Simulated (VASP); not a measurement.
# GaN (P1) in VASP: single point with r2SCAN

Aim: the single point of GaN with r2SCAN.

All numbers are computed with VASP 6.6.1; they aren't measurements. Logs are shortened: lines on timing, memory, paths and dates and some standing lists are left out, and cuts for length are marked.

## (1) The cell of the first run

The typed cell holds 8 atoms: a = 4.445 Å, b = 4.509 Å, c = 4.507 Å, α = 87.16°, β = 84.76°, γ = 90.42°.

## (2) Single point, r2SCAN (atoms moved at random and the cell strained at random)

Contents of POSCAR:

```
GaN
1.0
    4.4398565663      0.0191241885     -0.2047514973
   -0.0191241885     -4.5080441796     -0.1123816746
    0.2047514973     -0.1123816746     -4.5010002746
Ga N
4 4
Direct
   -0.0024730636      0.5620411241      0.4452093680
    0.5463016406     -0.0257104903      0.5649738321
    0.4118874625      0.5377423259      0.0383447974
    0.0009935085     -0.0000165680      0.0395389651
    0.7542095879      0.8059213233      0.6265622290
    0.3481103975      0.1460130175      0.7108496792
    0.1709161265      0.7563888251      0.3630936166
    0.7700543401      0.2176204423      0.2114275124
```

Contents of INCAR.step1:

```
  PREC = Accurate
  ENCUT = 520
  ISMEAR = 0
  SIGMA = 0.05
  LREAL = F
  LASPH = T
  NELM = 60
  NBANDS = 46
  GGA = PE
  ALGO = Normal
  EDIFF = 1E-4
  LWAVE = T
  LCHARG = F
```

Contents of INCAR.step2:

```
  PREC = Accurate
  ENCUT = 520
  EDIFF = 1E-6
  ISMEAR = 0
  SIGMA = 0.05
  LREAL = F
  LASPH = T
  NELM = 60
  ALGO = Normal
  ISIF = 2
  LWAVE = F
  LCHARG = T
  METAGGA = R2SCAN
  LMIXTAU = T
  LELF = T
  LVHAR = T
  NBANDS = 46
  ISTART = 1
```

Contents of KPOINTS:

```
Automatic mesh
0
Gamma
  6 6 6
```

Potentials or basis: VASP PAW PBE potentials, release 64 (Ga_d, N).

Launch:

```bash
> cat potpaw_PBE.64/Ga_d/POTCAR potpaw_PBE.64/N/POTCAR > POTCAR
> cp INCAR.step1 INCAR
> mpirun -np 1 vasp_std > vasp.out
> cp INCAR.step2 INCAR
> mpirun -np 1 vasp_std > vasp.out
```

OUTCAR:

```text
PREC = Accurate
   ENCUT = 520
   EDIFF = 1E-6
   ISMEAR = 0
   LREAL = F
   LASPH = T
   NELM = 60
   ISIF = 2
   METAGGA = R2SCAN
   ISTART = 1

 ion  position               nearest neighbor table
   1  0.998  0.562  0.445-   7 1.19   5 1.73   8 2.21   3 2.48   4 2.62   2 2.78
   2  0.546  0.974  0.565-   5 1.24   6 1.33   8 2.06   7 2.22   1 2.78   3 2.85
   3  0.412  0.538  0.038-   7 2.03   8 2.32   1 2.48   4 2.78   2 2.85
   4  0.001  1.000  0.040-   8 1.60   7 1.99   6 2.12   1 2.62   3 2.78
   5  0.754  0.806  0.627-   2 1.24   1 1.73
   6  0.348  0.146  0.711-   2 1.33   4 2.12
   7  0.171  0.756  0.363-   1 1.19   4 1.99   3 2.03   2 2.22
   8  0.770  0.218  0.211-   4 1.60   2 2.06   1 2.21   3 2.32

  LATTYP: Found a triclinic cell.
 ALAT       =     4.5070562775
 B/A-ratio  =     1.4671442836
 C/A-ratio  =     2.8183585345
 COS(alpha) =     0.0030651394
 COS(beta)  =     0.6281399443
 COS(gamma) =     0.7429494291

  Lattice vectors:

 A1 = (  -0.2047514973,   0.1123816746,   4.5010002746)
 A2 = (  -4.6446080636,   0.0932574861,   4.7057517719)
 A3 = (   8.4510859495,  -4.2450324534,   8.4801158800)

Analysis of symmetry for initial positions (statically):
=====================================================================
 Subroutine PRICEL returns:
 Original cell was already a primitive cell.

 Routine SETGRP: Setting up the symmetry group for a
 triclinic supercell.

 Subroutine GETGRP returns: Found  1 space group operations
 (whereof  1 operations were pure point group operations)
 out of a pool of  2 trial point group operations.

The static configuration has the point symmetry C_1 .

Analysis of symmetry for dynamics (positions and initial velocities):
=====================================================================
 Subroutine PRICEL returns:
 Original cell was already a primitive cell.

 Routine SETGRP: Setting up the symmetry group for a
 triclinic supercell.

 Subroutine GETGRP returns: Found  1 space group operations
 (whereof  1 operations were pure point group operations)
 out of a pool of  2 trial point group operations.

The dynamic configuration has the point symmetry C_1 .

 Subroutine INISYM returns: Found  1 space group operations
 (whereof  1 operations are pure point group operations),
 and found     1 'primitive' translations

----------------------------------------------------------------------------------------

                                     Primitive cell

  volume of cell :      89.8402

  direct lattice vectors                    reciprocal lattice vectors
     4.439856566  0.019124189 -0.204751497     0.225712643 -0.001214248  0.010298036
    -0.019124189 -4.508044180 -0.112381675     0.001214248 -0.221970378  0.005597427
     0.204751497 -0.112381675 -4.501000275    -0.010298036  0.005597427 -0.222781054

  length of vectors
     4.444616433  4.509485303  4.507056277     0.225950705  0.222044262  0.223089172

  position of ions in fractional coordinates (direct lattice)
     0.997526936  0.562041124  0.445209368
     0.546301641  0.974289510  0.564973832
     0.411887462  0.537742326  0.038344797
     0.000993509  0.999983432  0.039538965
     0.754209588  0.805921323  0.626562229
     0.348110398  0.146013018  0.710849679
     0.170916127  0.756388825  0.363093617
     0.770054340  0.217620442  0.211427512

  ion indices of the primitive-cell ions
   primitive index   ion index
                 1           1
                 2           2
                 3           3
                 4           4
                 5           5
                 6           6
                 7           7
                 8           8

----------------------------------------------------------------------------------------

 KPOINTS: Automatic mesh

Automatic generation of k-mesh.
 Grid dimensions read from file:
 generate k-points for:    6    6    6

 Generating k-lattice:

  Cartesian coordinates                     Fractional coordinates (reciprocal lattice)
     0.037618774 -0.000202375  0.001716339     0.166666667  0.000000000  0.000000000
     0.000202375 -0.036995063  0.000932905     0.000000000  0.166666667  0.000000000
    -0.001716339  0.000932905 -0.037130176    -0.000000000  0.000000000  0.166666667

  Length of vectors
     0.037658451  0.037007377  0.037181529

  Shift w.r.t. Gamma in fractional coordinates (k-lattice)
     0.000000000  0.000000000  0.000000000

 Subroutine IBZKPT returns following result:
 ===========================================

 Found    112 irreducible k-points:

 Following reciprocal coordinates:
            Coordinates               Weight
  0.000000  0.000000  0.000000      1.000000
  0.166667 -0.000000 -0.000000      2.000000
  0.333333 -0.000000  0.000000      2.000000
  0.500000  0.000000 -0.000000      1.000000
 -0.000000  0.166667  0.000000      2.000000
  0.166667  0.166667 -0.000000      2.000000
[... 16 lines left out ...]
  0.333333  0.000000  0.166667      2.000000
  0.500000  0.000000  0.166667      2.000000
 [... further k-points ...]
   k-points           NKPTS =    112   k-points in BZ     NKDIM =    112   number of bands    NBANDS=     46
   number of dos      NEDOS =    301   number of ions     NIONS =      8
   total plane-waves  NPLWV =  46656
   dimension x,y,z NGX =    36 NGY =   36 NGZ =   36
   dimension x,y,z NGXF=    72 NGYF=   72 NGZF=   72
   ions per type =               4   4
   NGX,Y,Z   is equivalent  to a cutoff of  13.47, 13.27, 13.28 a.u.
   NGXF,Y,Z  is equivalent  to a cutoff of  26.93, 26.54, 26.56 a.u.
 SYSTEM =  unknown system
   PREC   = accura    normal or accurate (medium, high low for compatibility)
   ISTART =      1    job   : 0-new  1-cont  2-samecut
   ICHARG =      0    charge: 1-file 2-atom 10-const
   ISPIN  =      1    spin polarized calculation?
   LNONCOLLINEAR =      F non collinear calculations
   LSORBIT =      F    spin-orbit coupling
   LASPH  =      T    aspherical Exc in radial PAW
   ENCUT  =  520.0 eV  38.22 Ry    6.18 a.u.   8.26  8.38  8.38*2*pi/ulx,y,z
   NELM   =     60;   NELMIN=  2; NELMDL=  0     # of ELM steps
   EDIFF  = 0.1E-05   stopping-criterion for ELM
   LREAL  =      F    real-space projection
   EDIFFG = 0.1E-04   stopping-criterion for IOM
   NSW    =      0    number of steps for IOM
   IBRION =     -1    ionic relax: 0-MD 1-quasi-New 2-CG
   NFREE  =      0    steps in history (QN), initial steepest desc. (CG)
   ISIF   =      2    stress and relaxation
   ISYM   =      2    0-nonsym 1-usesym 2-fastsym
   POTIM  = 0.5000    time-step for ionic-motion
   TEBEG  =    0.0;   TEEND  =   0.0 temperature during run
   PSTRESS=    0.0 pullay stress
   NELECT =      72.0000    total number of electrons
   NUPDOWN=      -1.0000    fix difference up-down
   EMIN   =  10.00;   EMAX   =-10.00  energy-range for DOS
   EFERMI =   0.00;   METHOD = LEGACY
   ISMEAR =     0;   SIGMA  =   0.05  broadening in eV -4-tet -1-fermi 0-gaus
   EFERMI_NEDOS =   21; number of points for ismear=-14 and -15
   IALGO  =     38    algorithm
   IMIX   =      4    mixing-type and parameters
     AMIX     =   0.40;   BMIX     =  1.00
     AMIX_MAG =   1.60;   BMIX_MAG =  1.00
  volume/ion in A,a.u.               =      11.23        75.78
  Fermi-wavevector in a.u.,A,eV,Ry     =   1.520648  2.873608 31.461708  2.312370
  Thomas-Fermi vector in A             =   2.629470
   LORBIT       =      0    0 simple, 1 ext, 2 COOP (PROOUT), +10 PAW based schemes
   METAGGA = R2SCAN    functional components
   LHFCALC =     F    Hartree Fock is set to
   AEXX    =    0.0000 exact exchange contribution
   IVDW    =     0    specifies the selected vdW correction
   LEPSILON=     F    determine dielectric tensor
   LRPA    =     F    only Hartree local field effects (RPA)
 non-spin polarized calculation
 Gauss-broadening in eV      SIGMA  =   0.05
  energy-cutoff  :      520.00
  volume of cell :       89.84
 maximum number of plane-waves:      2434
 NGX is ok and might be reduce to    36
   NGX = 17   NGY = 17   NGZ = 17

 number of electron      72.0000000 magnetization

 Free energy of the ion-electron system (eV)
  ---------------------------------------------------
  ext. energy  EPLUGINS =         0.00000000
  ---------------------------------------------------
  free energy    TOTEN  =       -42.75068748 eV

  energy without entropy =      -42.75068095  energy(sigma->0) =      -42.75068421

 E-fermi :   6.2410     XC(G=0): -12.5654

 val. band max:        6.1298897676   @ k =  -0.0000   0.1667   0.0000
 cond. band min:       6.3379189979   @ k =   0.0000   0.0000   0.0000
 fundamental gap:      0.2080292303
 Fermi energy:         6.2410418121

 k-point     1 :       0.0000    0.0000    0.0000
  band No.  band energies     occupation
      1     -16.4907      2.00000
      2     -15.3893      2.00000
      3     -12.8583      2.00000
      4     -11.7893      2.00000
      5     -11.6936      2.00000
      6     -11.3432      2.00000
[... 38 lines left out ...]
     45      14.8782      0.00000
     46      15.6660      0.00000

 k-point     2 :       0.1667   -0.0000   -0.0000
  band No.  band energies     occupation
      1     -16.4763      2.00000
      2     -15.3809      2.00000
      3     -12.8715      2.00000
      4     -11.7876      2.00000
      5     -11.6911      2.00000
      6     -11.3215      2.00000
[... 38 lines left out ...]
     45      14.9426      0.00000
     46      15.4645      0.00000

 k-point     3 :       0.3333   -0.0000    0.0000
  band No.  band energies     occupation
      1     -16.4477      2.00000
      2     -15.3629      2.00000
      3     -12.8986      2.00000
      4     -11.7834      2.00000
      5     -11.6869      2.00000
      6     -11.2766      2.00000
[... 1018 lines left out ...]
     45      15.2344      0.00000
     46      15.6690      0.00000

 k-point    24 :       0.5000    0.0000    0.1667
  band No.  band energies     occupation
      1     -16.4315      2.00000
      2     -15.3512      2.00000
      3     -12.9121      2.00000
      4     -11.7813      2.00000
      5     -11.6843      2.00000
      6     -11.2512      2.00000
[... 38 lines left out ...]
     45      14.7514      0.00000
     46      15.7338      0.00000

 [... further k-points ...]

------------------------ aborting loop because EDIFF is reached ----------------------------------------

  FORCE on cell =-STRESS in cart. coord.  units (eV):
  Direction    XX          YY          ZZ          XY          YZ          ZX
  --------------------------------------------------------------------------------------
  -------------------------------------------------------------------------------------
  Total      124.5383171    111.3460395     30.6692158     18.7805200    -15.0186549     31.4034988
  in kB     2220.9698461   1985.7036943    546.9433430    334.9247811   -267.8370836    560.0382727
  external PRESSURE =    1584.5389611 kB  Pullay stress =       0.0000000 kB

 VOLUME and BASIS-vectors are now :
 -----------------------------------------------------------------------------
  energy-cutoff  :      520.00
  volume of cell :       89.84
      direct lattice vectors                 reciprocal lattice vectors
     4.439856566  0.019124189 -0.204751497     0.225712643 -0.001214248  0.010298036
    -0.019124189 -4.508044180 -0.112381675     0.001214248 -0.221970378  0.005597427
     0.204751497 -0.112381675 -4.501000275    -0.010298036  0.005597427 -0.222781054

 POSITION                                       TOTAL-FORCE (eV/Angst)
 -----------------------------------------------------------------------------------
      4.50929     -2.56466     -2.27130       -54.233127     67.010359    -23.523111
      2.52255     -4.44519     -2.76430       -21.581074    -16.384792     33.377696
      1.82629     -2.42060     -0.31736         3.577040      2.706278      1.961091
     -0.00662     -4.51239     -0.29055         6.062342      2.981497      6.678637
      3.46146     -3.68912     -3.06515        43.788809     39.402243    -20.720909
      1.68832     -0.73146     -3.28722       -29.759835    -27.118993    -22.398897
      0.81872     -3.44737     -1.75428        57.759251    -60.312191     28.126583
      3.45806     -0.99008     -1.13376        -5.613406     -8.284400     -3.501089
 -----------------------------------------------------------------------------------
    total drift:                                0.016636     -0.000842      0.004786

  FREE ENERGIE OF THE ION-ELECTRON SYSTEM (eV)
  ---------------------------------------------------
  free  energy   TOTEN  =       -42.7506874750 eV

  energy  without entropy=      -42.7506809464  energy(sigma->0) =      -42.75068421
```

Wall time 44 min (1 thread of AMD EPYC 7R43 (Zen 3), shared host); peak memory 0.41 GiB.

Results:

```yaml
Free_energy: -42.7507 eV
Pressure: 158.5 GPa
Largest_force: 89.359 eV/Å
Band_gap_on_the_k_mesh: 0.21 eV (least direct gap 0.44 eV)
```

Forces in eV/Å, atoms in the order of the input:
```
Ga  -54.233  67.010 -23.523
Ga  -21.581 -16.385  33.378
Ga    3.577   2.706   1.961
Ga    6.062   2.981   6.679
N    43.789  39.402 -20.721
N   -29.760 -27.119 -22.399
N    57.759 -60.312  28.127
N    -5.613  -8.284  -3.501
```

Caveat: the cell differs from its parent crystal (atoms moved at random and the cell strained at random); atoms lie so close that the PAW spheres overlap strongly, which falsifies energies and pressures; the cell stands under pressure; the PAW data sets were made with another functional, which shifts forces and pressure a little. A k mesh can miss the band edges.
